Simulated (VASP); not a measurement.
P:

```
P
1.0
     4.40881    0.00000    0.00000
    -2.20440    3.81814    0.00000
     0.00000    0.00000    5.00194
P
3
Direct
  0.22540 0.00000 0.33333
  0.00000 0.22540 0.66667
  0.77460 0.77460 0.00000
```

| Item | Value |
| --- | --- |
| Program | VASP 6.6.1 |
| Task | relaxation of cell and atoms |
| Functional | PBE |
| Potentials or basis | VASP PAW PBE potentials, release 64 (P) |
| Cutoff | 600 eV |
| k mesh | 6 × 6 × 4 |
| Occupations | gaussian, width 0.1 eV |
| Spin | no spin polarisation |

At the start: pressure -11.2 GPa; volume 28.07 Å³/atom.

Task: Where does the relaxation end?

Result: Over 29 steps the energy falls by 843.9 meV/atom and the volume is 14.56 Å³/atom (-48.1 %); space group P3_121 (No. 152, to 0.1 Å) before, Pm-3m (No. 221, to 0.1 Å).

Step by step:
| step | energy change (eV) | largest force (eV/Å) | pressure (GPa) | volume (Å³) |
| --- | --- | --- | --- | --- |
| 1 | 0.0000 | 1.8486 | -11.17 | 84.20 |
| 2 | -0.8302 | 2.0862 | 7.40 | 62.45 |
| 3 | -1.0198 | 0.3413 | -1.24 | 67.75 |
| 4 | -1.0202 | 0.4213 | -0.85 | 67.45 |
| 5 | -1.0498 | 0.3503 | -1.07 | 65.93 |
| 6 | -1.1409 | 0.3407 | -1.69 | 61.52 |
| 7 | -1.4213 | 0.9644 | -1.45 | 53.28 |
| 8 | -2.0722 | 1.5500 | 19.01 | 39.05 |
| 9 | -2.0549 | 1.9446 | 9.30 | 42.15 |
| 10 | -2.0881 | 1.7034 | 15.90 | 39.91 |
| 11 | -2.0925 | 1.6738 | 16.16 | 39.82 |
| 12 | -2.1034 | 1.5825 | 16.99 | 39.54 |
| 13 | -2.1135 | 1.3715 | 18.91 | 38.99 |
| 14 | -2.1259 | 1.3479 | 18.55 | 39.06 |
| 15 | -2.1617 | 1.2755 | 17.48 | 39.27 |
| 16 | -2.2275 | 1.1317 | 15.35 | 39.68 |
| 17 | -2.3362 | 0.8644 | 11.36 | 40.51 |
| 18 | -2.4717 | 0.4187 | 4.62 | 42.21 |
| 19 | -2.4898 | 0.1156 | -4.43 | 45.74 |
| 20 | -2.5149 | 0.0414 | -1.57 | 44.33 |
| 21 | -2.5155 | 0.0729 | -0.98 | 44.08 |
| 22 | -2.5176 | 0.0643 | -0.86 | 44.04 |
| 23 | -2.5226 | 0.0384 | -0.50 | 43.89 |
| 24 | -2.5270 | 0.0089 | 0.30 | 43.60 |
| 25 | -2.5279 | 0.0198 | 0.64 | 43.49 |
| 26 | -2.5292 | 0.0415 | 1.29 | 43.26 |
| 27 | -2.5314 | 0.0449 | 0.36 | 43.58 |
| 28 | -2.5314 | 0.0449 | 0.34 | 43.58 |
| 29 | -2.5317 | 0.0371 | 0.11 | 43.67 |

Final structure:
```
CELL_PARAMETERS angstrom
3.43048 0.00000 0.00000
-1.71524 2.97088 0.00000
0.00000 0.00000 4.28443
ATOMIC_POSITIONS crystal
P 0.33545 0.00000 0.33333
P 0.00000 0.33545 0.66667
P 0.66455 0.66455 0.00000
```

Caveat: the volume moved by over 15 % at a fixed basis, so the end points are rough; an odd number of electrons without spin polarisation forces a metal; a magnetic or distorted state may lie lower.

Timing: the PBE cell relaxation behind this (3 atoms in its input) took 2.5 min of wall time on one MPI rank of Intel Xeon 6975P-C (Granite Rapids). Command: `mpirun -np 1 vasp_std > vasp.out`. The host was shared, so the time is rough.
